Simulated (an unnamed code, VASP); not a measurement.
One calculation of Fe2Si, two programs

File INCAR:

```
PREC = Accurate
ENCUT = 520
EDIFF = 1E-7
ISMEAR = -1
SIGMA = 0.05
LREAL = False
LASPH = True
NELM = 150
ALGO = Fast
ISIF = 2
LWAVE = False
LCHARG = False
ISPIN = 2
MAGMOM = 3 3 0
LORBIT = 11
LMAXMIX = 4
GGA = PS
NBANDS = 21
```

Contents of KPOINTS:

```
regular mesh
0
Gamma
  14 14 14
```

File POSCAR:

```
Fe2Si
1.0
   -1.3652160861      1.3652160861      4.5111611403
    1.3652160861     -1.3652160861      4.5111611403
    1.3652160861      1.3652160861     -4.5111611403
Fe Si
2 1
Direct
    0.6603680000      0.6603680000      0.0000000000
    0.3396320000      0.3396320000      0.0000000000
    0.0000000000      0.0000000000      0.0000000000
```

The input input.yaml:

```yaml
crystal:
  lattice:
    - [-1.3652160861, 1.3652160861, 4.5111611403]
    - [1.3652160861, -1.3652160861, 4.5111611403]
    - [1.3652160861, 1.3652160861, -4.5111611403]
  atoms:
    - { symbol: Fe, position: [0.660368, 0.660368, 0.0], spin: 3.0 }
    - { symbol: Fe, position: [0.339632, 0.339632, 0.0], spin: 3.0 }
    - { symbol: Si, position: [0.0, 0.0, 0.0] }
hamiltonian:
  xc: pbesol
  pseudopotentials: { kind: paw }
magnetization:
  spin_polarized: true
kpoints:
  mp_grid: { grid: [14, 14, 14] }
scf:
  occupations: { method: fermi_dirac, width: 0.05 }
output:
  forces: true
  stress: true
  eigenvalues: true
  write_density: true
  write_potential: true
  elf: true
  volumetric_format: npy
```

Alike in both runs: task single point; functional PBEsol; k mesh 14 × 14 × 14; occupations fermi-dirac, width 0.05 eV; collinear spin.

|  | VASP | unnamed code |
| --- | --- | --- |
| version | VASP 6.6.1 | unnamed code |
| potentials or method | VASP PAW PBE potentials, release 64 (Fe, Si) | unnamed-code PAW |
| plane-wave cutoff (eV) | 520 | 420 |
| valence electrons in the cell | 20 | 36 |

|  | VASP | unnamed code | unnamed code less VASP |
| --- | --- | --- | --- |
| gap on the k mesh at the Fermi level (eV) | none | none | - |
| pressure (GPa) | -15.4 | -16.0 | -0.52 |
| traceless stress, the component that is largest in VASP (GPa) | -0.61 | -0.32 | +0.295 |
| rms of the force components (eV/Å) | 0.042 | 0.020 | -0.0219 |
| net moment per atom (μB) | 0.83 | 0.82 | -0.006 |
| size of the moment on the site where the two differ most (μB) | 0.05 | 0.06 | +0.012 |

VASP's potentials were made for PBE, not for PBEsol. Site moments also hang on the region over which each program counts them. Atom by atom the forces differ by 0.022 eV/Å (rms over components). A gap of «none» marks a metal or a gap that the smearing closes. With one functional, cell and mesh, what is left measures potentials, basis and numerics. VASP's potentials hold 20 valence electrons a cell and the unnamed code's 36, so a difference there can come from the potentials and not from the codes.

Time and hardware:

- unnamed code: 30 s of wall time on 1 thread of an Intel Xeon at 2.3 GHz, started by `dft run input.yaml --threads 1 --pin off --max-ram 3584MiB --backend cpu --events-out ev --progress --plain --runs-dir out`.

Each time is that of a single run on a host shared with other jobs, which can slow it. A run may also have computed things that aren't shown. The unnamed code was a development build.
